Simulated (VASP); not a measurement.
# Mn (P6/mmm) in VASP: further runs, part 2 of 2

VASP 6.6.1.

### 4 Relaxation of cell and atoms, r2SCAN, collinear spin, ferromagnetic start

This run uses another cell than the first one, of 11.75 Å³/atom.

Input file POSCAR:

```
Mn
1.0
    4.0493320461      0.0000000000      0.0000000000
   -2.0246660230      3.5068244202      0.0000000000
    0.0000000000      0.0000000000      2.4822405442
Mn
3
Direct
    0.0000000000      0.0000000000      0.0000000000
    0.3333333333      0.6666666667      0.5000000000
    0.6666666667      0.3333333333      0.5000000000
```

Input file INCAR.step1:

```
SYSTEM = Mn
  PREC = Accurate
  ENCUT = 600
  ISMEAR = -1
  SIGMA = 0.05
  LREAL = .FALSE.
  LASPH = .TRUE.
  NELM = 150
  ISPIN = 2
  MAGMOM = 3 3 3
  LMAXMIX = 4
  GGA = PE
  ALGO = Normal
  EDIFF = 1E-4
  LWAVE = .TRUE.
  LCHARG = .FALSE.
```

Input file INCAR.step2:

```
SYSTEM = Mn
  PREC = Accurate
  ENCUT = 600
  EDIFF = 1E-6
  ISMEAR = -1
  SIGMA = 0.05
  LREAL = .FALSE.
  LASPH = .TRUE.
  NELM = 150
  ALGO = Normal
  ISIF = 3
  LWAVE = .FALSE.
  LCHARG = .FALSE.
  ISPIN = 2
  MAGMOM = 3 3 3
  LORBIT = 11
  LMAXMIX = 4
  METAGGA = R2SCAN
  LMIXTAU = .TRUE.
  IBRION = 2
  NSW = 80
  EDIFFG = -0.01
  ISTART = 1
```

Input file KPOINTS:

```
Automatic mesh
0
G
  9 9 13
  0 0 0
```

Potentials or basis: VASP PAW PBE potentials, release 64 (Mn_pv).

On the command line:

```
$ cat potpaw_PBE.64/Mn_pv/POTCAR > POTCAR
$ cp INCAR.step1 INCAR
$ mpirun -np 1 vasp_std > vasp.out
$ cp INCAR.step2 INCAR
$ mpirun -np 1 vasp_std > vasp.out
```

OUTCAR:

```text
SYSTEM = Mn
   PREC = Accurate
   ENCUT = 600
   EDIFF = 1E-6
   ISMEAR = -1
   LREAL = .FALSE.
   LASPH = .TRUE.
   NELM = 150
   ISIF = 3
   ISPIN = 2
   LORBIT = 11
   METAGGA = R2SCAN
   IBRION = 2
   NSW = 80
   EDIFFG = -0.01
   ISTART = 1

 ion  position               nearest neighbor table
   1  0.000  0.000  0.000-   2 2.65   3 2.65   2 2.65   3 2.65   2 2.65   2 2.65   3 2.65   3 2.65
                             3 2.65   3 2.65   2 2.65   2 2.65
   2  0.333  0.667  0.500-   3 2.34   3 2.34   3 2.34   1 2.65   1 2.65   1 2.65   1 2.65   1 2.65
                             1 2.65
   3  0.667  0.333  0.500-   2 2.34   2 2.34   2 2.34   1 2.65   1 2.65   1 2.65   1 2.65   1 2.65
                             1 2.65

  LATTYP: Found a hexagonal cell.
 ALAT       =     4.0493320461
 C/A-ratio  =     0.6130000000

  Lattice vectors:
[... 1897 lines left out ...]
  ext. energy  EPLUGINS =         0.00000000
  ---------------------------------------------------
  free energy    TOTEN  =       -42.72183036 eV

  energy without entropy =      -42.69099901  energy(sigma->0) =      -42.70641468

 E-fermi :  10.6622     XC(G=0): -15.5578

 val. band max:       10.6618042009   @ k =   0.4444   0.1111   0.4615
 cond. band min:      10.6697031619   @ k =   0.4444  -0.0000   0.0769
 fundamental gap:      0.0078989610
 Fermi energy:        10.6621531504

 spin component 1

 k-point     1 :       0.0000    0.0000    0.0000
  band No.  band energies     occupation
      1     -39.4296      1.00000
      2     -39.4295      1.00000
      3     -39.0410      1.00000
      4     -39.0409      1.00000
      5     -38.8977      1.00000
      6     -38.6978      1.00000
[... 1513 lines left out ...]
  FREE ENERGIE OF THE ION-ELECTRON SYSTEM (eV)
  ---------------------------------------------------
  free  energy   TOTEN  =       -42.7218303564 eV

  energy  without entropy=      -42.6909990131  energy(sigma->0) =      -42.70641468

 reached required accuracy - stopping structural energy minimisation

 total charge

# of ion       s       p       d       tot
------------------------------------------
    1        0.449   6.416   5.149  12.014
    2        0.478   6.437   5.209  12.124
    3        0.478   6.437   5.209  12.124
--------------------------------------------------
tot          1.405  19.291  15.567  36.263

 magnetization (x)

# of ion       s       p       d       tot
------------------------------------------
    1       -0.000  -0.000  -0.003  -0.003
    2        0.000   0.000   0.000   0.000
    3        0.000   0.000   0.000   0.000
--------------------------------------------------
tot          0.000  -0.000  -0.002  -0.002
```

OUTCAR.step1:

```text
SYSTEM = Mn
   PREC = Accurate
   ENCUT = 600
   ISMEAR = -1
   LREAL = .FALSE.
   LASPH = .TRUE.
   NELM = 150
[... 1735 lines left out ...]
      0.00000      0.00000      0.00000        -0.000000      0.000000      0.000000
     -0.00000      2.33788      1.24112         0.000000     -0.000000     -0.000000
      2.02467      1.16894      1.24112        -0.000000      0.000000      0.000000
 -----------------------------------------------------------------------------------
    total drift:                               -0.000000      0.000000      0.000000

  FREE ENERGIE OF THE ION-ELECTRON SYSTEM (eV)
  ---------------------------------------------------
  free  energy   TOTEN  =       -26.5037931084 eV

  energy  without entropy=      -26.4666942398  energy(sigma->0) =      -26.48524367
```

OSZICAR.step1:

```text
N       E                     dE             d eps       ncg     rms          rms(c)
DAV:   1     0.463512834363E+03    0.46351E+03   -0.24181E+04  9728   0.208E+03
DAV:   2    -0.409852595972E+01   -0.46761E+03   -0.45344E+03  9456   0.550E+02
DAV:   3    -0.283505196857E+02   -0.24252E+02   -0.23290E+02  9720   0.142E+02
DAV:   4    -0.287277700770E+02   -0.37725E+00   -0.37651E+00 10048   0.185E+01
DAV:   5    -0.287357698608E+02   -0.79998E-02   -0.79997E-02  9996   0.267E+00    0.251E+01
DAV:   6    -0.265888892708E+02    0.21469E+01   -0.26093E+01  9636   0.539E+01    0.141E+01
DAV:   7    -0.354792266258E+02   -0.88903E+01   -0.50952E+01 10304   0.626E+01    0.415E+01
DAV:   8    -0.263974855870E+02    0.90817E+01   -0.41390E+01 10100   0.304E+01    0.636E+00
DAV:   9    -0.264719658622E+02   -0.74480E-01   -0.39750E-01  9460   0.529E+00    0.317E+00
DAV:  10    -0.265022350178E+02   -0.30269E-01   -0.18899E-01 10036   0.355E+00    0.166E+00
DAV:  11    -0.265040913884E+02   -0.18564E-02   -0.32671E-02 10088   0.176E+00    0.545E-01
DAV:  12    -0.265049884903E+02   -0.89710E-03   -0.57724E-03 10388   0.704E-01    0.241E-01
DAV:  13    -0.265054537102E+02   -0.46522E-03   -0.21752E-03  8664   0.351E-01    0.222E-01
DAV:  14    -0.265056990003E+02   -0.24529E-03   -0.39252E-04  5188   0.140E-01    0.214E-01
DAV:  15    -0.265046739676E+02    0.10250E-02   -0.72135E-03  8852   0.730E-01    0.194E-01
DAV:  16    -0.265038700363E+02    0.80393E-03   -0.11516E-02  9956   0.900E-01    0.113E-01
DAV:  17    -0.265037426695E+02    0.12737E-03   -0.83105E-03 10192   0.706E-01    0.514E-02
DAV:  18    -0.265037931084E+02   -0.50439E-04   -0.92477E-04  8504   0.336E-01
   1 F= -.26503793E+02 E0= -.26485244E+02  d E =-.370989E-01  mag=    -0.0012
```

Wall time 37 min (1 thread of AMD EPYC 9R45 (Zen 5), shared host); peak memory 0.25 GiB.

What came out:

| Item | Value |
| --- | --- |
| Free energy | -42.7218 eV |
| Relaxed volume | 10.48 Å³/atom |
| Relaxed cell | a = 3.873 Å, b = 3.873 Å, c = 2.421 Å, α = 90.00°, β = 90.00°, γ = 120.00° |
| Space group after relaxing (to 0.1 Å) | P6/mmm (No. 191) |
| Energy gained by relaxing | 120.7 meV/atom |
| Ionic steps | 10 |
| Pressure after relaxing | 0.0 GPa |
| Net moment | 0.00 μB per cell |
| Valence electrons inside the program's atomic spheres | Mn 12.01, 12.12 (each value once) |

Step by step:
```csv
step,energy change (eV),largest force (eV/Å),pressure (GPa),volume (Å³)
1,0.0000,0.0000,-26.70,35.25
2,0.8056,0.0000,83.07,26.17
3,-0.3580,0.0000,-1.87,31.63
4,-0.3592,0.0000,-0.23,31.46
5,-0.3592,0.0000,0.69,31.39
6,-0.3619,0.0000,0.37,31.41
7,-0.3619,0.0000,0.38,31.41
8,-0.3619,0.0000,-0.59,31.51
9,-0.3620,0.0000,-0.15,31.46
10,-0.3620,0.0000,0.00,31.44
```

Final structure:
```
CELL_PARAMETERS angstrom
3.87262 0.00000 0.00000
-1.93631 3.35379 0.00000
0.00000 0.00000 2.42105
ATOMIC_POSITIONS crystal
Mn 0.00000 0.00000 0.00000
Mn 0.33333 0.66667 0.50000
Mn 0.66667 0.33333 0.50000
```

Caveat: the moments typed at the start vanished in this run; the PAW data sets were made with another functional, which shifts forces and pressure a little.
